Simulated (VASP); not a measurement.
Wanted: the native input for a VASP 6.6.1 run.

```yaml
Task: single point
Functional: r2SCAN
Potentials_or_basis: VASP PAW PBE potentials, release 64 (Sc_sv)
Cutoff: 550 eV
k_mesh: 14 × 14 × 14
Occupations: fermi-dirac, width 0.1 eV
Spin: no spin polarisation
Dipole_correction: no
Further_INCAR_settings: ALGO = Normal; EDIFF = 1e-06; NBANDS = 12
```

The system is Sc.

```
Sc
1.0
    -1.89369    1.89369    1.89369
     1.89369   -1.89369    1.89369
     1.89369    1.89369   -1.89369
Sc
1
Direct
  0.00000 0.00000 0.00000
```

This isn't the form of Sc at room conditions, which is hcp.

One way to write it, as run:

POSCAR

```
Sc
1.0
   -1.8936933548      1.8936933548      1.8936933548
    1.8936933548     -1.8936933548      1.8936933548
    1.8936933548      1.8936933548     -1.8936933548
Sc
1
Direct
    0.0000000000      0.0000000000      0.0000000000
```

INCAR.step1

```
SYSTEM = Sc
ALGO = Normal
EDIFF = 1E-5
ENCUT = 550
GGA = PE
GGA_COMPAT = .False.
ISMEAR = -1
LASPH = .True.
LCHARG = .False.
LREAL = .False.
LWAVE = .True.
NBANDS = 12
NELM = 120
PREC = Accurate
SIGMA = 0.1
```

INCAR.step2

```
SYSTEM = Sc
ALGO = Normal
EDIFF = 1E-6
ENCUT = 550
GGA_COMPAT = .False.
ISIF = 2
ISMEAR = -1
ISTART = 1
LASPH = .True.
LCHARG = .True.
LELF = .True.
LMIXTAU = .True.
LREAL = .False.
LVHAR = .True.
LWAVE = .False.
METAGGA = R2SCAN
NBANDS = 12
NELM = 120
PREC = Accurate
SIGMA = 0.1
```

KPOINTS

```
k-points
0
Gamma
  14 14 14
  0 0 0
```

Potentials or basis: VASP PAW PBE potentials, release 64 (Sc_sv).

Run with:

```bash
$ cat potpaw_PBE.64/Sc_sv/POTCAR > POTCAR
$ cp INCAR.step1 INCAR
$ mpirun -np 1 vasp_std > vasp.out
$ cp INCAR.step2 INCAR
$ mpirun -np 1 vasp_std > vasp.out
```

It gave:

The pressure is -3.5 GPa and the band gap on the k mesh is zero (an odd number of electrons rules out a gap without spin polarisation).

Caveat: the cell stands under tension; the PAW data sets were made with another functional, which shifts forces and pressure a little.

It took 2.5 min on 1 thread of Intel Xeon 8481C (shared host), peak memory 0.19 GiB.
